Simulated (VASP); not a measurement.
# Si: relaxation of cell and atoms with LDA

Crystal: Si.

```
CELL_PARAMETERS angstrom
0.00000 2.71500 2.71500
2.71500 0.00000 2.71500
2.71500 2.71500 0.00000
ATOMIC_POSITIONS crystal
Si 0.00000 0.00000 0.00000
Si 0.25000 0.25000 0.25000
```

| Property | Result |
| --- | --- |
| Program | VASP 6.6.1 |
| Task | relaxation of cell and atoms |
| Functional | LDA |
| Potentials or basis | VASP PAW LDA potentials, release 64 (Si) |
| Cutoff | 500 eV |
| k mesh | 10 × 10 × 10 |
| Occupations | gaussian, width 0.01 eV |
| Spin | no spin polarisation |
| Dipole correction | no |
| Further INCAR settings | ALGO = Normal; EDIFF = 1e-07; IBRION = 2; EDIFFG = -0.005; NSW = 80; ISIF = 3 |

```yaml
Relaxed_volume: 19.71 Å³/atom
Relaxed_cell: a = 3.820 Å, b = 3.820 Å, c = 3.820 Å, α = 60.00°, β = 60.00°, γ = 60.00°
Space_group_after_relaxing_to_0.1_Å: Fd-3m (No. 227)
Energy_gained_by_relaxing: 1.3 meV/atom
Ionic_steps: 3
Pressure_after_relaxing: 0.0 GPa
Band_gap_on_the_k_mesh: 0.45 eV (least direct gap 2.53 eV)
```

The path:
```
step  energy change (eV)  largest force (eV/Å)  pressure (GPa)  volume (Å³)
   1              0.0000                0.0000           -1.41        40.03
   2             -0.0013                0.0000            1.04        39.01
   3             -0.0027                0.0000            0.00        39.43
```

Final structure:
```
Si
1.0
     0.00000    2.70141    2.70141
     2.70141    0.00000    2.70141
     2.70141    2.70141    0.00000
Si
2
Direct
  0.00000 0.00000 0.00000
  0.25000 0.25000 0.25000
```

Levels at points of the mesh, in eV from the valence-band top:
```
           k point  band 2  band 3  band 4  band 5  band 6  band 7
(0.00, 0.00, 0.00)    0.00    0.00    0.00    2.53    2.53    2.53
(0.50, 0.00, 0.00)   -7.06   -1.21   -1.21    1.48    3.29    3.29
(0.50, 0.50, 0.00)   -7.86   -2.89   -2.89    0.57    0.57   10.11
```

Wall time 18 s on 1 thread of Intel Xeon 8481C, on a shared host, peak memory 0.14 GiB.

A k mesh can miss the band edges.
